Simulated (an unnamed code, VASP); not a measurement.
**One calculation of Zn, two programs**

```
CELL_PARAMETERS angstrom
2.66480 0.00000 0.00000
-1.33240 2.30778 0.00000
0.00000 0.00000 5.14457
ATOMIC_POSITIONS crystal
Zn 0.33333 0.66667 0.25000
Zn 0.66667 0.33333 0.75000
```

Change from the starting cell: strain +0.000 along x and y, +0.040 along z, atoms carried along.

Alike in both runs: task single point; functional PBE; k mesh 24 × 24 × 10; occupations gaussian, width 0.15 eV; no spin polarisation.

```csv
,VASP,unnamed code
version,VASP 6.6.1,unnamed code
potentials or method,"VASP PAW PBE potentials, release 64 (Zn)","scalar-relativistic, plane waves, PAW"
plane-wave cutoff (eV),520,420
valence electrons in the cell,24,24
```

```tsv
	VASP	unnamed code	unnamed code less VASP
gap on the k mesh at the Fermi level (eV)	none	none	-
pressure (GPa)	-1.9	-2.2	-0.29
traceless stress, the component that is largest in VASP (GPa)	0.30	0.46	+0.159
```

A gap of «none» marks a metal or a gap that the smearing closes.

Time and hardware:

- unnamed code: 7.5 s of wall time on 1 thread of an Arm Neoverse V2, started by `dft run input.yaml --threads 1 --pin off --max-ram 2560MiB --backend cpu --events-out ev --progress --plain --runs-dir out`.

Each run was timed once on a host shared with other jobs, which can slow it. A run may also have computed things that aren't shown. The unnamed code was a development build. These times show the scale of the cost.
